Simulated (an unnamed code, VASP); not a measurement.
## One calculation of Sb3Pb, two programs

```
CELL_PARAMETERS angstrom
6.77008 0.00000 0.00000
-3.38504 5.86306 0.00000
0.00000 0.00000 5.82240
ATOMIC_POSITIONS crystal
Sb 0.32290 0.16145 0.75000
Sb 0.83855 0.16145 0.75000
Sb 0.83855 0.67710 0.75000
Sb 0.67710 0.83855 0.25000
Sb 0.16145 0.83855 0.25000
Sb 0.16145 0.32290 0.25000
Pb 0.66667 0.33333 0.25000
Pb 0.33333 0.66667 0.75000
```

Alike in both runs: functional PBE; k mesh 6 × 6 × 6; occupations gaussian, width 0.1 eV; no spin polarisation.

The unnamed code relaxed the structure, and its values are those at the end. VASP's run is a single point on that final structure, the one shown.

|  | VASP | unnamed code |
| --- | --- | --- |
| version | VASP 6.6.1 | unnamed code |
| potentials or method | VASP PAW PBE potentials, release 64 (Sb, Pb_d) | scalar-relativistic, plane waves, PAW |
| plane-wave cutoff (eV) | 500 | 420 |
| valence electrons in the cell | 58 | 118 |

|  | VASP | unnamed code | unnamed code less VASP |
| --- | --- | --- | --- |
| gap on the k mesh at the Fermi level (eV) | none | none | - |
| pressure (GPa) | -0.1 | 0.0 | +0.10 |

A gap of «none» marks a metal or a gap that the smearing closes. VASP's potentials hold 58 valence electrons a cell and the unnamed code's 118, so a difference there can come from the potentials and not from the codes.

Spin-orbit coupling is off throughout.

Cost of the runs:

- unnamed code: 134 s of wall time on 1 thread of an Arm Neoverse V1, started by `dft run input.yaml --threads 1 --pin off --max-ram 2560MiB --backend cpu --events-out ev --progress --plain --runs-dir out`.

Each run was timed once on a host shared with other jobs, which can slow it. The unnamed code's time covers its whole relaxation, of 4 steps. The unnamed code was a development build. These times show the scale of the cost.
